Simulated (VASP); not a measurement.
A run of VASP 6.6.1:

File INCAR:

```
SYSTEM = C
PREC = Accurate ; ENCUT = 520
EDIFF = 1E-8 ; ISMEAR = -1
SIGMA = 0.03 ; LREAL = .FALSE.
LASPH = .TRUE. ; NELM = 80
ALGO = Normal ; ISIF = 2
LWAVE = .FALSE. ; LCHARG = .FALSE.
GGA = PE ; LEFG = .TRUE.
NBANDS = 8
```

Contents of KPOINTS:

```
Automatic mesh
0
G
  16 16 16
  0 0 0
```

Contents of POSCAR:

```
C
1.0
   -1.1930522556      1.1930522556      1.1663094968
    1.1930522556     -1.1930522556      1.1663094968
    1.1930522556      1.1930522556     -1.1663094968
C
1
Direct
    0.0000000000      0.0000000000      0.0000000000
```

Potentials or basis: VASP PAW PBE potentials, release 64 (C).

The run is started by

```console
$ cat potpaw_PBE.64/C/POTCAR > POTCAR
$ mpirun -np 1 vasp_std > vasp.out
```

Hardware: 1 thread of Intel(R) Xeon(R) Platinum 8488C (Sapphire Rapids) (shared host).

How long does it take, and how much memory?

Wall time 5.5 s on 1 thread of Intel(R) Xeon(R) Platinum 8488C (Sapphire Rapids), with other jobs on the host, peak memory 0.11 GiB. Counts: scf iterations 11, k points 349.
